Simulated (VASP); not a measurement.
# Mg (P-1) in VASP: relaxation of cell and atoms with PBE

Aim: the relaxation of cell and atoms of Mg with PBE.

All numbers are computed with VASP 6.6.1; they aren't measurements. Logs are shortened: lines on timing, memory, paths and dates and some standing lists are left out, and cuts for length are marked.

### 1 The cell of the first run

The typed cell holds 1 atom: a = 3.185 Å, b = 2.970 Å, c = 3.331 Å, α = 111.77°, β = 108.98°, γ = 112.14°.

### 2 Relaxation of cell and atoms, PBE

The input, INCAR:

```
PREC = Accurate ; ENCUT = 600
EDIFF = 1E-7 ; ISMEAR = 0
SIGMA = 0.15 ; LREAL = False
LASPH = True ; NELM = 60
ALGO = Fast ; ISIF = 3
LWAVE = False ; LCHARG = False
GGA = PE ; IBRION = 2
NSW = 100 ; EDIFFG = -0.01
```

The input, KPOINTS:

```
regular mesh
0
Gamma
  14 14 14
```

The input, POSCAR:

```
Mg
1.0
   -1.8698369856      1.8312059174      1.8157180568
    1.6125217692     -1.9013734764      1.6142273563
    1.9226972735      1.9542337643     -1.8912632750
Mg
1
Direct
    0.0000000000      0.0000000000      0.0000000000
```

Potentials or basis: VASP PAW PBE potentials, release 64 (Mg).

Run with:

```console
cat potpaw_PBE.64/Mg/POTCAR > POTCAR
mpirun -np 1 vasp_std > vasp.out
```

OUTCAR:

```text
PREC = Accurate
   ENCUT = 600
   EDIFF = 1E-7
   ISMEAR = 0
   LREAL = False
   LASPH = True
   NELM = 60
   ISIF = 3
   GGA = PE
   IBRION = 2
   NSW = 100
   EDIFFG = -0.01

 ion  position               nearest neighbor table
   1  0.000  0.000  0.000-

  LATTYP: Found a triclinic cell.
 ALAT       =     3.4402994265
 B/A-ratio  =     1.5419385198
 C/A-ratio  =     0.8633105292
 COS(alpha) =     0.0064923251
 COS(beta)  =     0.5143156390
 COS(gamma) =     0.7506497442

  Lattice vectors:

 A1 = (  -0.2573152164,  -0.0701675590,   3.4299454131)
 A2 = (  -3.7925342591,  -0.1230278469,   3.7069813318)
 A3 = (   1.6125217692,  -1.9013734764,   1.6142273563)

Analysis of symmetry for initial positions (statically):
=====================================================================
 Subroutine PRICEL returns:
 Original cell was already a primitive cell.

 Routine SETGRP: Setting up the symmetry group for a
 triclinic supercell.

 Subroutine GETGRP returns: Found  2 space group operations
 (whereof  2 operations were pure point group operations)
 out of a pool of  2 trial point group operations.

The static configuration has the point symmetry S_2 .

Analysis of symmetry for dynamics (positions and initial velocities):
=====================================================================
 Subroutine PRICEL returns:
 Original cell was already a primitive cell.

 Routine SETGRP: Setting up the symmetry group for a
 triclinic supercell.

 Subroutine GETGRP returns: Found  2 space group operations
 (whereof  2 operations were pure point group operations)
 out of a pool of  2 trial point group operations.

The dynamic configuration has the point symmetry S_2 .

 Subroutine INISYM returns: Found  2 space group operations
 (whereof  2 operations are pure point group operations),
 and found     1 'primitive' translations

----------------------------------------------------------------------------------------

                                     Primitive cell

  volume of cell :      22.8023

  direct lattice vectors                    reciprocal lattice vectors
    -1.869836986  1.831205917  1.815718057     0.019358565  0.269857334  0.298522676
     1.612521769 -1.901373476  1.614227356     0.307496321  0.001985669  0.314658889
     1.922697274  1.954233764 -1.891263275     0.281038963  0.260772872  0.026418321

  length of vectors
     3.185347316  2.970046719  3.330566196     0.402881525  0.439963802  0.384295872

  position of ions in fractional coordinates (direct lattice)
     0.000000000  0.000000000  0.000000000

  ion indices of the primitive-cell ions
   primitive index   ion index
                 1           1

----------------------------------------------------------------------------------------

 KPOINTS: regular mesh

Automatic generation of k-mesh.
 Grid dimensions read from file:
 generate k-points for:   14   14   14

 Generating k-lattice:

  Cartesian coordinates                     Fractional coordinates (reciprocal lattice)
     0.001382755  0.019275524  0.021323048     0.071428571 -0.000000000  0.000000000
     0.021964023  0.000141834  0.022475635     0.000000000  0.071428571 -0.000000000
     0.020074212  0.018626634  0.001887023     0.000000000 -0.000000000  0.071428571

  Length of vectors
     0.028777252  0.031425986  0.027449705

  Shift w.r.t. Gamma in fractional coordinates (k-lattice)
     0.000000000  0.000000000  0.000000000

 Subroutine IBZKPT returns following result:
 ===========================================

 Found   1376 irreducible k-points:

 Following reciprocal coordinates:
            Coordinates               Weight
  0.000000  0.000000  0.000000      1.000000
  0.071429 -0.000000  0.000000      2.000000
  0.142857  0.000000 -0.000000      2.000000
  0.214286 -0.000000 -0.000000      2.000000
  0.285714  0.000000 -0.000000      2.000000
  0.357143 -0.000000 -0.000000      2.000000
[... 16 lines left out ...]
 -0.000000  0.142857 -0.000000      2.000000
  0.071429  0.142857 -0.000000      2.000000
 [... further k-points ...]
   k-points           NKPTS =   1376   k-points in BZ     NKDIM =   1376   number of bands    NBANDS=      5
   number of dos      NEDOS =    301   number of ions     NIONS =      1
   total plane-waves  NPLWV =  18816
   dimension x,y,z NGX =    28 NGY =   24 NGZ =   28
   dimension x,y,z NGXF=    56 NGYF=   48 NGZF=   56
   ions per type =               1
   NGX,Y,Z   is equivalent  to a cutoff of  14.61, 13.43, 13.98 a.u.
   NGXF,Y,Z  is equivalent  to a cutoff of  29.23, 26.87, 27.95 a.u.
 SYSTEM =  unknown system
   PREC   = accura    normal or accurate (medium, high low for compatibility)
   ISTART =      0    job   : 0-new  1-cont  2-samecut
   ICHARG =      2    charge: 1-file 2-atom 10-const
   ISPIN  =      1    spin polarized calculation?
   LNONCOLLINEAR =      F non collinear calculations
   LSORBIT =      F    spin-orbit coupling
   LASPH  =      T    aspherical Exc in radial PAW
   ENCUT  =  600.0 eV  44.10 Ry    6.64 a.u.   6.36  5.93  6.65*2*pi/ulx,y,z
   NELM   =     60;   NELMIN=  2; NELMDL= -5     # of ELM steps
   EDIFF  = 0.1E-06   stopping-criterion for ELM
   LREAL  =      F    real-space projection
   EDIFFG = -.1E-01   stopping-criterion for IOM
   NSW    =    100    number of steps for IOM
   IBRION =      2    ionic relax: 0-MD 1-quasi-New 2-CG
   NFREE  =      1    steps in history (QN), initial steepest desc. (CG)
   ISIF   =      3    stress and relaxation
   ISYM   =      2    0-nonsym 1-usesym 2-fastsym
   POTIM  = 0.5000    time-step for ionic-motion
   TEBEG  =    0.0;   TEEND  =   0.0 temperature during run
   PSTRESS=    0.0 pullay stress
   NELECT =       2.0000    total number of electrons
   NUPDOWN=      -1.0000    fix difference up-down
   EMIN   =  10.00;   EMAX   =-10.00  energy-range for DOS
   EFERMI =   0.00;   METHOD = LEGACY
   ISMEAR =     0;   SIGMA  =   0.15  broadening in eV -4-tet -1-fermi 0-gaus
   EFERMI_NEDOS =   21; number of points for ismear=-14 and -15
   IALGO  =     68    algorithm
   IMIX   =      4    mixing-type and parameters
     AMIX     =   0.40;   BMIX     =  1.00
     AMIX_MAG =   1.60;   BMIX_MAG =  1.00
  volume/ion in A,a.u.               =      22.80       153.88
  Fermi-wavevector in a.u.,A,eV,Ry     =   0.727375  1.374540  7.198498  0.529075
  Thomas-Fermi vector in A             =   1.818583
   LORBIT       =      0    0 simple, 1 ext, 2 COOP (PROOUT), +10 PAW based schemes
   GGA     = PE    functional components
   LHFCALC =     F    Hartree Fock is set to
   AEXX    =    0.0000 exact exchange contribution
   IVDW    =     0    specifies the selected vdW correction
   LEPSILON=     F    determine dielectric tensor
   LRPA    =     F    only Hartree local field effects (RPA)
 conjugate gradient relaxation of ions
 non-spin polarized calculation
 RMM-DIIS sequential band-by-band and
 Gauss-broadening in eV      SIGMA  =   0.15
  energy-cutoff  :      600.00
  volume of cell :       22.80
 maximum number of plane-waves:       780
 NGX is ok and might be reduce to    28

--------------------------------------- Ionic step        1  -------------------------------------------

 number of electron       2.0000000 magnetization

 Free energy of the ion-electron system (eV)
  ---------------------------------------------------
  ext. energy  EPLUGINS =         0.00000000
  ---------------------------------------------------
  free energy    TOTEN  =        -1.42769223 eV

  energy without entropy =       -1.42298699  energy(sigma->0) =       -1.42533961

------------------------ aborting loop because EDIFF is reached ----------------------------------------

  FORCE on cell =-STRESS in cart. coord.  units (eV):
  Direction    XX          YY          ZZ          XY          YZ          ZX
  --------------------------------------------------------------------------------------
  -------------------------------------------------------------------------------------
  Total        0.0562841      0.1963330      0.1168869     -0.0522139      0.1328533      0.6231679
  in kB        3.9547357     13.7950986      8.2129170     -3.6687436      9.3347723     43.7861343
  external PRESSURE =       8.6542504 kB  Pullay stress =       0.0000000 kB
[... 86 lines left out ...]
  FREE ENERGIE OF THE ION-ELECTRON SYSTEM (eV)
  ---------------------------------------------------
  free  energy   TOTEN  =        -1.4806215338 eV

  energy  without entropy=       -1.4762021692  energy(sigma->0) =       -1.47841185

[... ionic steps 4 to 36 ...]

--------------------------------------- Ionic step       37  -------------------------------------------

 number of electron       2.0000000 magnetization

------------------------ aborting loop because EDIFF is reached ----------------------------------------

  FORCE on cell =-STRESS in cart. coord.  units (eV):
  Direction    XX          YY          ZZ          XY          YZ          ZX
  --------------------------------------------------------------------------------------
  -------------------------------------------------------------------------------------
  Total        0.0216606      0.0068789      0.0519674      0.0069374     -0.0001448     -0.0144188
  in kB        1.5109961      0.4798607      3.6251344      0.4839392     -0.0101033     -1.0058226
  external PRESSURE =       1.8719971 kB  Pullay stress =       0.0000000 kB
[... 55 lines left out ...]
  energy  without entropy=       -1.4963427813  energy(sigma->0) =       -1.49802249

--------------------------------------- Ionic step       39  -------------------------------------------

 number of electron       2.0000000 magnetization

 Free energy of the ion-electron system (eV)
  ---------------------------------------------------
  ext. energy  EPLUGINS =         0.00000000
  ---------------------------------------------------
  free energy    TOTEN  =        -1.49975754 eV

  energy without entropy =       -1.49642178  energy(sigma->0) =       -1.49808966

 E-fermi :   2.5814     XC(G=0):  -8.4734

 val. band max:        2.5506989287   @ k =   0.1429   0.0000   0.5000
 cond. band min:       2.6431946373   @ k =   0.4286   0.1429   0.4286
 fundamental gap:      0.0924957086
 Fermi energy:         2.5814355078

 k-point     1 :       0.0000    0.0000    0.0000
  band No.  band energies     occupation
      1      -4.3039      2.00000
      2      14.9054      0.00000
      3      14.9170      0.00000
      4      14.9242      0.00000
      5      16.8115      0.00000

 k-point     2 :       0.0714   -0.0000    0.0000
  band No.  band energies     occupation
      1      -4.1909      2.00000
      2      13.2386      0.00000
      3      14.6458      0.00000
      4      14.6587      0.00000
      5      16.8302      0.00000
[... 169 lines left out ...]
 k-point    24 :       0.0714    0.1429   -0.0000
  band No.  band energies     occupation
      1      -3.2910      2.00000
      2      10.3532      0.00000
      3      12.1138      0.00000
      4      12.7914      0.00000
      5      14.3198      0.00000

 [... further k-points ...]

------------------------ aborting loop because EDIFF is reached ----------------------------------------

  FORCE on cell =-STRESS in cart. coord.  units (eV):
  Direction    XX          YY          ZZ          XY          YZ          ZX
  --------------------------------------------------------------------------------------
  -------------------------------------------------------------------------------------
  Total       -0.0016816      0.0001190      0.0006878      0.0037413      0.0011879      0.0005359
  in kB       -0.1166814      0.0082587      0.0477234      0.2596047      0.0824269      0.0371847
  external PRESSURE =      -0.0202331 kB  Pullay stress =       0.0000000 kB
[... 16 lines left out ...]
  FREE ENERGIE OF THE ION-ELECTRON SYSTEM (eV)
  ---------------------------------------------------
  free  energy   TOTEN  =        -1.4997575358 eV

  energy  without entropy=       -1.4964217846  energy(sigma->0) =       -1.49808966

 reached required accuracy - stopping structural energy minimisation
```

It took 45 min on 1 thread of AMD EPYC 7R43 (Zen 3), shared host; peak memory 0.38 GiB.

What came out:

```
Free energy                           : -1.4998 eV
Relaxed volume                        : 23.09 Å³/atom
Relaxed cell                          : a = 3.197 Å, b = 3.197 Å, c = 3.196 Å, α = 119.99°, β = 90.02°, γ = 120.02°
Space group after relaxing (to 0.1 Å) : Fm-3m (No. 225)
Energy gained by relaxing             : 72.1 meV/atom
Ionic steps                           : 39
Pressure after relaxing               : 0.0 GPa
Band gap on the k mesh                : zero (bands 1 and 2 overlap by 2.29 eV)
```

Step by step:
```
step  energy change (eV)  largest force (eV/Å)  pressure (GPa)  volume (Å³)
   1              0.0000                0.0000            0.87        22.80
   2             -0.0340                0.0000           -0.17        23.19
   3             -0.0529                0.0000           -1.09        23.65
   4             -0.0531                0.0000           -1.14        23.69
   5             -0.0568                0.0000           -0.19        23.01
   6             -0.0569                0.0000           -0.03        22.90
   7             -0.0574                0.0000            0.04        22.86
   8             -0.0577                0.0000            0.14        22.80
   9             -0.0580                0.0000            0.00        22.89
  10             -0.0581                0.0000           -0.20        23.03
  11             -0.0583                0.0000           -0.06        22.95
  12             -0.0585                0.0000            0.13        22.84
  13             -0.0584                0.0000            0.56        22.61
  14             -0.0585                0.0000            0.27        22.76
  15             -0.0586                0.0000            0.28        22.76
  16             -0.0589                0.0000            0.33        22.74
  17             -0.0596                0.0000            0.45        22.70
  18             -0.0618                0.0000            0.72        22.59
  19             -0.0597                0.0000            1.42        22.29
  20             -0.0620                0.0000            1.02        22.47
  21             -0.0621                0.0000            0.98        22.49
  22             -0.0622                0.0000            0.97        22.50
  23             -0.0624                0.0000            0.96        22.51
  24             -0.0629                0.0000            0.93        22.54
  25             -0.0621                0.0000            0.90        22.59
  26             -0.0630                0.0000            0.92        22.56
  27             -0.0635                0.0000            0.84        22.60
  28             -0.0649                0.0000            0.62        22.74
  29             -0.0662                0.0000            0.20        22.99
  30             -0.0663                0.0000            0.08        23.07
  31             -0.0674                0.0000            0.04        23.08
  32             -0.0699                0.0000           -0.07        23.14
  33             -0.0710                0.0000           -0.24        23.25
  34             -0.0713                0.0000           -0.19        23.21
  35             -0.0715                0.0000           -0.10        23.15
  36             -0.0719                0.0000            0.15        22.99
  37             -0.0719                0.0000            0.19        22.97
  38             -0.0720                0.0000            0.10        23.03
  39             -0.0721                0.0000            0.00        23.09
```

Final structure:
```
Mg
1.0
    -1.60017    2.25568    1.60358
     1.60657   -2.25910    1.59253
     1.59020    2.26406   -1.59967
Mg
1
Direct
  0.00000 0.00000 0.00000
```

Levels at points of the mesh, in eV from the Fermi level:
| k point | band 1 | band 2 | band 3 | band 4 | band 5 |
| --- | --- | --- | --- | --- | --- |
| (0.00, 0.00, 0.00) | -6.89 | 12.32 | 12.34 | 12.34 | 14.23 |
| (0.50, 0.00, 0.00) | -1.68 | -1.27 | 11.24 | 11.25 | 12.04 |
| (0.00, 0.50, 0.00) | -0.21 | 0.81 | 6.09 | 6.92 | 6.93 |
| (0.50, 0.50, 0.00) | -1.69 | -1.28 | 11.25 | 11.26 | 12.05 |
| (0.00, 0.00, 0.50) | -1.68 | -1.27 | 11.24 | 11.25 | 12.04 |
| (0.50, 0.00, 0.50) | -0.21 | 0.80 | 6.10 | 6.92 | 6.94 |
| (0.00, 0.50, 0.50) | -1.68 | -1.28 | 11.24 | 11.26 | 12.05 |
| (0.50, 0.50, 0.50) | -0.21 | 0.81 | 6.09 | 6.92 | 6.93 |

The gap in the log of VASP goes by the Fermi energy; the results here count the filled bands.